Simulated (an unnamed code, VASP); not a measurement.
Ag4BrCl3 in VASP and in the unnamed code

```
Ag Br Cl
1.0
    -2.83959    2.83959    0.00000
    -2.82794   -5.66753    2.82821
     2.83754    2.83754    5.67357
Ag Br Cl
4 1 3
Cartesian
  -0.0537 -0.0537 -0.0014
  -2.7806 0.0590 2.8339
  0.0208 2.8604 2.8706
  -0.0175 -0.0175 5.6355
  -2.8311 -2.8311 2.8304
  0.0048 0.0048 2.8677
  -2.8321 0.0075 5.6671
  -0.0015 2.8381 5.6384
```

Alike in both runs: functional PBE; k mesh 8 × 8 × 4; occupations gaussian, width 0.02 eV; no spin polarisation.

The unnamed code relaxed the structure, and its values are those at the end. VASP's run is a single point on that final structure, the one shown.

|  | VASP | unnamed code |
| --- | --- | --- |
| version | VASP 6.6.1 | unnamed code |
| potentials or method | VASP PAW PBE potentials, release 64 (Ag, Br, Cl) | scalar-relativistic, plane waves, PAW |
| plane-wave cutoff (eV) | 500 | 420 |
| valence electrons in the cell | 72 | 104 |

```tsv
	VASP	unnamed code	unnamed code less VASP
gap on the k mesh at the Fermi level (eV)	0.83	0.83	+0.002
least direct gap on the mesh (eV)	0.84	0.84	+0.002
pressure (GPa)	-0.1	0.0	+0.10
```

VASP's potentials hold 72 valence electrons a cell and the unnamed code's 104, so a difference there can come from the potentials and not from the codes.

Cost of the runs:

|  | VASP | unnamed code |
| --- | --- | --- |
| wall time | not given | 101 s |
| run on | 1 core | 4 threads |
| processor | Intel Xeon 8259CL | Arm Neoverse V1 |
| launch command | `mpirun -np 1 vasp_std > vasp.out` | `dft run input.yaml --threads 4 --pin off --max-ram 10240MiB --backend cpu --events-out ev --progress --plain --runs-dir out` |

Each time is that of a single run on a shared host, so it is rough. The unnamed code's time covers its whole relaxation, of 7 steps. The unnamed code was a development build.
